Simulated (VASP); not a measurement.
# SnO2 in VASP: single point with PBE+D3(BJ)

Aim: the single point of SnO2 with PBE+D3(BJ).

Program: VASP 6.6.1. These are calculated values, not measurements. Logs are shortened: lines on timing, memory, paths and dates and some standing lists are left out, and cuts for length are marked.

## Step 1: The cell of the first run

The cell holds a slab with vacuum, 3 atoms: a = 3.214 Å, b = 3.214 Å, c = 22.032 Å, α = 90.00°, β = 90.00°, γ = 120.00°.

## Step 2: Single point, PBE+D3(BJ)

The input, INCAR:

```
PREC = Accurate
ENCUT = 520
EDIFF = 1E-6
ISMEAR = 0
SIGMA = 0.05
LREAL = False
LASPH = True
NELM = 120
ALGO = Normal
ISIF = 2
LWAVE = False
LCHARG = False
LDIPOL = True
IDIPOL = 3
DIPOL = 0.5 0.5 0.500
GGA = PE
IVDW = 12
NBANDS = 20
GGA_COMPAT = False
NELMDL = -8
```

The input, KPOINTS:

```
Automatic mesh
0
Gamma
  39 39 1
```

The input, POSCAR:

```
SnO2
1.0
    3.2144865395      0.0000000000      0.0000000000
   -1.6072432698      2.7838270033      0.0000000000
    0.0000000000      0.0000000000     22.0323656337
Sn O
1 2
Direct
    0.0000000000      0.0000000000      0.4999999112
    0.3333333333      0.6666666667      0.5461222746
    0.6666666667      0.3333333333      0.4538777254
```

Potentials or basis: VASP PAW PBE potentials, release 64 (Sn_d, O).

Command:

```sh
> cat potpaw_PBE.64/Sn_d/POTCAR potpaw_PBE.64/O/POTCAR > POTCAR
> mpirun -np 1 vasp_std > vasp.out
```

OUTCAR:

```text
PREC = Accurate
   ENCUT = 520
   EDIFF = 1E-6
   ISMEAR = 0
   LREAL = False
   LASPH = True
   NELM = 120
   ISIF = 2
   GGA = PE
   IVDW = 12
   NELMDL = -8
 IVDW          = 12

 ion  position               nearest neighbor table
   1  0.000  0.000  0.500-   3 2.12   3 2.12   3 2.12   2 2.12   2 2.12   2 2.12
   2  0.333  0.667  0.546-   1 2.12   1 2.12   1 2.12
   3  0.667  0.333  0.454-   1 2.12   1 2.12   1 2.12

  LATTYP: Found a hexagonal cell.
 ALAT       =     3.2144865395
 C/A-ratio  =     6.8540855166

  Lattice vectors:

 A1 = (   3.2144865395,   0.0000000000,   0.0000000000)
 A2 = (  -1.6072432698,   2.7838270033,   0.0000000000)
 A3 = (   0.0000000000,   0.0000000000,  22.0323656337)

Analysis of symmetry for initial positions (statically):
=====================================================================
 Subroutine PRICEL returns:
 Original cell was already a primitive cell.

 Routine SETGRP: Setting up the symmetry group for a
 hexagonal supercell.

 Subroutine GETGRP returns: Found 12 space group operations
 (whereof 12 operations were pure point group operations)
 out of a pool of 24 trial point group operations.

The static configuration has the point symmetry D_3d.

Analysis of symmetry for dynamics (positions and initial velocities):
=====================================================================
 Subroutine PRICEL returns:
 Original cell was already a primitive cell.

 Routine SETGRP: Setting up the symmetry group for a
 hexagonal supercell.

 Subroutine GETGRP returns: Found 12 space group operations
 (whereof 12 operations were pure point group operations)
 out of a pool of 24 trial point group operations.

The dynamic configuration has the point symmetry D_3d.

 Subroutine INISYM returns: Found 12 space group operations
 (whereof 12 operations are pure point group operations),
 and found     1 'primitive' translations

----------------------------------------------------------------------------------------

                                     Primitive cell

  volume of cell :     197.1583

  direct lattice vectors                    reciprocal lattice vectors
     3.214486540  0.000000000  0.000000000     0.311091674  0.179608862  0.000000000
    -1.607243270  2.783827003  0.000000000     0.000000000  0.359217724  0.000000000
     0.000000000  0.000000000 22.032365634     0.000000000  0.000000000  0.045387773

  length of vectors
     3.214486540  3.214486539 22.032365634     0.359217724  0.359217724  0.045387773

  position of ions in fractional coordinates (direct lattice)
[... 87 lines left out ...]
   ISIF   =      2    stress and relaxation
   ISYM   =      2    0-nonsym 1-usesym 2-fastsym
   POTIM  = 0.5000    time-step for ionic-motion
   TEBEG  =    0.0;   TEEND  =   0.0 temperature during run
   PSTRESS=    0.0 pullay stress
   NELECT =      26.0000    total number of electrons
   NUPDOWN=      -1.0000    fix difference up-down
   EMIN   =  10.00;   EMAX   =-10.00  energy-range for DOS
   EFERMI =   0.00;   METHOD = LEGACY
   ISMEAR =     0;   SIGMA  =   0.05  broadening in eV -4-tet -1-fermi 0-gaus
   EFERMI_NEDOS =   21; number of points for ismear=-14 and -15
   IALGO  =     38    algorithm
   IMIX   =      4    mixing-type and parameters
     AMIX     =   0.40;   BMIX     =  1.00
     AMIX_MAG =   1.60;   BMIX_MAG =  1.00
  volume/ion in A,a.u.               =      65.72       443.50
  Fermi-wavevector in a.u.,A,eV,Ry     =   0.833286  1.574683  9.447426  0.694366
  Thomas-Fermi vector in A             =   1.946485
   LORBIT       =      0    0 simple, 1 ext, 2 COOP (PROOUT), +10 PAW based schemes
   GGA     = PE    functional components
   LHFCALC =     F    Hartree Fock is set to
   AEXX    =    0.0000 exact exchange contribution
   IVDW    =    12    specifies the selected vdW correction
   LEPSILON=     F    determine dielectric tensor
   LRPA    =     F    only Hartree local field effects (RPA)
 non-spin polarized calculation
 Gauss-broadening in eV      SIGMA  =   0.05
  energy-cutoff  :      520.00
  volume of cell :      197.16
 maximum number of plane-waves:      5382
 NGX is ok and might be reduce to    24
   NGX = 11   NGY = 11   NGZ = 81

 number of electron      25.9999997 magnetization

 dipolmoment           0.000000      0.000000      0.000013 electrons x Angstroem

 Free energy of the ion-electron system (eV)
  ---------------------------------------------------
  ext. energy  EPLUGINS =         0.00000000
  ---------------------------------------------------
  free energy    TOTEN  =       -18.17985461 eV

  energy without entropy =      -18.17985461  energy(sigma->0) =      -18.17985461

 E-fermi :  -5.5996     XC(G=0):  -2.5715

 val. band max:       -5.8245181783   @ k =   0.2564   0.2308   0.0000
 cond. band min:      -3.1628388183   @ k =   0.0000   0.0000   0.0000
 fundamental gap:      2.6616793600
 Fermi energy:        -5.5996147418

 k-point     1 :       0.0000    0.0000    0.0000
  band No.  band energies     occupation
      1     -25.6919      2.00000
      2     -25.4688      2.00000
      3     -25.4688      2.00000
      4     -25.2790      2.00000
      5     -25.2790      2.00000
      6     -23.6279      2.00000
[... 541 lines left out ...]
     19       3.7391      0.00000
     20       4.4010      0.00000

 [... further k-points ...]

------------------------ aborting loop because EDIFF is reached ----------------------------------------

 vacuum level on the upper side and lower side of the slab       (xc-potential included)        -0.068        -0.068

 Edisp (eV)   -0.35165

 E8    (eV) :    -0.1476

  FORCE on cell =-STRESS in cart. coord.  units (eV):
  Direction    XX          YY          ZZ          XY          YZ          ZX
  --------------------------------------------------------------------------------------
  -------------------------------------------------------------------------------------
  Total       0.22757     0.22757     0.05074    -0.00000     0.00000    -0.00000
  in kB       1.84933     1.84933     0.41237    -0.00000     0.00000    -0.00000
  external pressure =        1.37 kB  Pullay stress =        0.00 kB

 VOLUME and BASIS-vectors are now :
 -----------------------------------------------------------------------------
  energy-cutoff  :      520.00
  volume of cell :      197.16
      direct lattice vectors                 reciprocal lattice vectors
     3.214486540  0.000000000  0.000000000     0.311091674  0.179608862  0.000000000
    -1.607243270  2.783827003  0.000000000     0.000000000  0.359217724  0.000000000
     0.000000000  0.000000000 22.032365634     0.000000000  0.000000000  0.045387773

 POSITION                                       TOTAL-FORCE (eV/Angst)
 -----------------------------------------------------------------------------------
      0.00000      0.00000     11.01618        -0.000000      0.000000      0.000000
     -0.00000      1.85588     12.03237         0.000000      0.000000      0.052388
      1.60724      0.92794     10.00000        -0.000000      0.000000     -0.052388
 -----------------------------------------------------------------------------------
    total drift:                               -0.000000      0.000000      0.002634

  FREE ENERGIE OF THE ION-ELECTRON SYSTEM (eV)
  ---------------------------------------------------
  free  energy   TOTEN  =       -18.5315008072 eV

  energy  without entropy=      -18.5315008072  energy(sigma->0) =      -18.53150081

 vacuum level on the upper side and lower side of the slab         2.451         2.450
```

OSZICAR:

```text
N       E                     dE             d eps       ncg     rms          rms(c)
DAV:   1     0.248437158784E+03    0.24844E+03   -0.12077E+04  6288   0.114E+03
DAV:   2     0.143751381638E+02   -0.23406E+03   -0.22387E+03  7768   0.289E+02
DAV:   3    -0.202487164959E+02   -0.34624E+02   -0.34382E+02  7688   0.131E+02
[... 15 lines left out ...]
DAV:  19    -0.181798328604E+02   -0.23764E-04   -0.63273E-07  6436   0.526E-03    0.162E-03
DAV:  20    -0.181798491943E+02   -0.16334E-04   -0.40827E-07  6204   0.287E-03    0.798E-04
DAV:  21    -0.181798533380E+02   -0.41438E-05   -0.12249E-07  6204   0.284E-03    0.188E-04
DAV:  22    -0.181798543957E+02   -0.10577E-05   -0.21812E-08  6184   0.844E-04    0.255E-04
DAV:  23    -0.181798546131E+02   -0.21743E-06   -0.47940E-09  5652   0.713E-04
   1 F= -.18531501E+02 E0= -.18531501E+02  d E =-.123936E-11
```

stdout:

```text
POSCAR found type information on POSCAR SnO
 POSCAR found :  2 types and       3 ions
 scaLAPACK will be used
 LDA part: xc-table for (Slater+PW92), standard interpolation
 POSCAR, INCAR and KPOINTS ok, starting setup
 FFT: planning ... GRIDC
 FFT: planning ... GRID_SOFT
 FFT: planning ... GRID
 WAVECAR not read
 entering main loop
```

Run time: 11 min. Hardware: 1 thread of Intel Xeon 6975P-C, shared host; peak memory 0.69 GiB.

Results:

```
Free energy                : -18.5315 eV
Largest force              : 0.052 eV/Å
Band gap on the k mesh     : 2.66 eV, indirect (least direct gap 3.21 eV)
Dispersion energy per atom : -0.117 eV
```

Forces on the atoms (eV/Å):
```
Sn   0.000  0.000  0.000
O    0.000  0.000  0.052
O    0.000  0.000 -0.052
```

Levels at points of the mesh, in eV from the valence-band top:
```
           k point  band 11  band 12  band 13  band 14  band 15  band 16
(0.00, 0.00, 0.00)    -0.70    -0.70    -0.57     2.66     5.80     8.12
```

Caveat: spin-orbit coupling is left out, which moves the levels of the heavy elements.
